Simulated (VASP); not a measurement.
Hf3F: single point with LDA

The system is Hf3F, a slab with vacuum.

```
Hf F
1.0
     3.08291    0.00000    0.00000
     0.00000    3.08291    0.00000
     0.00000    0.00000   21.09278
Hf F
3 1
Direct
  0.50000 0.50000 0.18964
  0.00000 0.00000 0.28673
  0.50000 0.50000 0.38368
  0.00000 0.00000 0.42540
```

```json
{"Program": "VASP 6.6.1", "Task": "single point", "Functional": "LDA", "Potentials or basis": "VASP PAW LDA potentials, release 64 (Hf_pv, F)", "Cutoff": "520 eV", "k mesh": "9 × 9 × 1", "Occupations": "gaussian, width 0.1 eV", "Spin": "no spin polarisation", "Dipole correction": "yes", "Further INCAR settings": "ALGO = Normal; EDIFF = 1e-06; NBANDS = 26"}
```

| Quantity | Value |
| --- | --- |
| Largest force | 1.311 eV/Å |
| Band gap on the k mesh | zero (an odd number of electrons rules out a gap without spin polarisation) |

Forces on the atoms (eV/Å):
```
Hf   0.000  0.000  0.232
Hf   0.000  0.000 -1.311
Hf   0.000  0.000  0.271
F    0.000  0.000  0.808
```

Levels at points of the mesh, in eV from the Fermi level:
```
           k point  band 16  band 17  band 18  band 19  band 20  band 21
(0.00, 0.00, 0.00)    -2.77    -1.91    -1.47     0.03     0.66     0.72
```

It took 2.5 min on 1 thread of Intel(R) Xeon(R) Platinum 8488C (Sapphire Rapids), with other jobs on the host, peak memory 0.26 GiB.

Caveat: spin-orbit coupling is left out, which moves the levels of the heavy elements.
